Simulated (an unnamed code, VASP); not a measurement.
# Two plane-wave programs on CuO

```
Cu O
1.0
     3.75969    0.00000    5.12364
     0.00000    3.60901    0.00000
    -5.31793    0.00000    5.04105
Cu O
8 8
Direct
  0.12485 0.25234 0.87654
  0.62485 0.25233 0.37654
  0.37515 0.74767 0.62346
  0.87515 0.74766 0.12346
  0.37515 0.75234 0.12346
  0.87515 0.75233 0.62346
  0.12485 0.24767 0.37654
  0.62485 0.24766 0.87654
  0.12511 0.43912 0.12640
  0.62512 0.43911 0.62640
  0.37489 0.93912 0.87360
  0.87488 0.93911 0.37360
  0.37488 0.56089 0.37360
  0.87489 0.56088 0.87360
  0.12512 0.06089 0.62640
  0.62511 0.06088 0.12640
```

Alike in both runs: functional PBEsol; k mesh 3 × 6 × 3; occupations gaussian, width 0.02 eV; collinear spin; Hubbard terms Cu d U = 8.0 eV.

The unnamed code relaxed the structure, and its values are those at the end. VASP's run is a single point on that final structure, the one shown.

```csv
,VASP,unnamed code
version,VASP 6.6.1,unnamed code
potentials or method,"VASP PAW PBE potentials, release 64 (Cu, O)","scalar-relativistic, plane waves, PAW"
plane-wave cutoff (eV),520,420
valence electrons in the cell,136,200
```

The unnamed code gave:

| Quantity | Value |
| --- | --- |
| gap on the k mesh at the Fermi level (eV) | 1.38 |
| least direct gap on the mesh (eV) | 1.56 |
| pressure (GPa) | 0.0 |
| rms of the force components (eV/Å) | 0.001 |
| net moment per atom (μB) | 0.00 |
| size of the moment on the site where the two differ most (μB) | 0.58 |

**Question.** Estimate VASP's values.

**Answer.** gap on the k mesh at the Fermi level (eV): 2.18; least direct gap on the mesh (eV): 2.37; pressure (GPa): -7.6; rms of the force components (eV/Å): 0.039; net moment per atom (μB): 0.00; size of the moment on the site where the two differ most (μB): 0.68.

VASP's potentials were made for PBE, not for PBEsol. Site moments also hang on the region over which each program counts them. The programs project onto different local orbitals, so the same U acts differently, and such runs can settle in different states. VASP's potentials hold 136 valence electrons a cell and the unnamed code's 200, so a difference there can come from the potentials and not from the codes. The unnamed code's warnings: end state compared.

Cost of the runs:

- unnamed code: 8.7 min of wall time on 4 threads of an Intel Xeon Platinum 8488C (Sapphire Rapids), started by `dft run input.yaml --threads 4 --pin off --max-ram 12288MiB --backend cpu --events-out ev --progress --plain --runs-dir out`.

Each time is that of a single run on a host shared with other jobs, which can slow it. The unnamed code's time covers its whole relaxation, of 32 steps. The unnamed code was a development build.
